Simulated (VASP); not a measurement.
MgGaF5:

```xyz
7
Lattice="-1.8166 3.1250 3.7642 1.8166 -3.1250 3.7642 1.8166 3.1250 -3.7642" Properties=species:S:1:pos:R:3 pbc="T T T"
Mg    0.0000    0.0000    3.7642
Ga    0.0000    0.0000    0.0000
F     0.0000    1.8237    3.7642
F     1.8166    1.3013    0.0000
F     0.0000    0.0000    1.9619
F     0.0000    0.0000    5.5665
F     0.0000    3.1250    0.0000
```

| Quantity | Value |
| --- | --- |
| Program | VASP 6.6.1 |
| Task | relaxation of cell and atoms |
| Functional | PBEsol |
| Potentials or basis | VASP PAW PBE potentials, release 64 (Mg, Ga_d, F) |
| Cutoff | 600 eV |
| k mesh | 6 × 6 × 6 |
| Occupations | fermi-dirac, width 0.03 eV |
| Spin | no spin polarisation |

At the start: pressure -0.1 GPa; volume 12.21 Å³/atom.

Question: Where does the relaxation end?

Answer: Over 12 steps the energy falls by 237.0 meV/atom and the volume is 12.47 Å³/atom (+2.1 %); space group Immm (No. 71, to 0.1 Å) before and after.

The path:
| step | energy change (eV) | largest force (eV/Å) | pressure (GPa) | volume (Å³) |
| --- | --- | --- | --- | --- |
| 1 | 0.0000 | 4.9340 | -0.06 | 85.48 |
| 2 | -1.5582 | 1.3642 | 3.98 | 85.37 |
| 3 | -1.6213 | 0.1702 | 1.55 | 85.40 |
| 4 | -1.6214 | 0.1533 | 1.77 | 85.39 |
| 5 | -1.6522 | 0.3496 | -0.44 | 87.00 |
| 6 | -1.6527 | 0.2980 | -0.21 | 86.82 |
| 7 | -1.6580 | 0.0683 | 0.27 | 86.94 |
| 8 | -1.6581 | 0.0754 | 0.31 | 86.95 |
| 9 | -1.6587 | 0.0230 | 0.02 | 87.26 |
| 10 | -1.6588 | 0.0112 | -0.08 | 87.33 |
| 11 | -1.6588 | 0.0129 | -0.04 | 87.32 |
| 12 | -1.6588 | 0.0055 | 0.03 | 87.28 |

Final structure:
```yaml
crystal:
  lattice:
    - [-1.77354, 3.21603, 3.82546]
    - [1.77354, -3.21603, 3.82546]
    - [1.77354, 3.21603, -3.82546]
  atoms:
    - { symbol: Mg, position: [0.50000, 0.50000, 0.00000] }
    - { symbol: Ga, position: [0.00000, 0.00000, 0.00000] }
    - { symbol: F, position: [0.81640, 0.50000, 0.31640] }
    - { symbol: F, position: [0.18360, 0.50000, 0.68360] }
    - { symbol: F, position: [0.23125, 0.23125, 0.00000] }
    - { symbol: F, position: [0.76875, 0.76875, 0.00000] }
    - { symbol: F, position: [0.50000, 0.00000, 0.50000] }
```

Caveat: the PAW data sets were made with another functional, which shifts forces and pressure a little.

Cost: the PBEsol cell relaxation behind this (7 atoms in its input) took 11 min on one MPI rank of AMD EPYC 9R45 (Zen 5). Launch command: `mpirun -np 1 vasp_std > vasp.out`. The host was shared, so the time is rough.
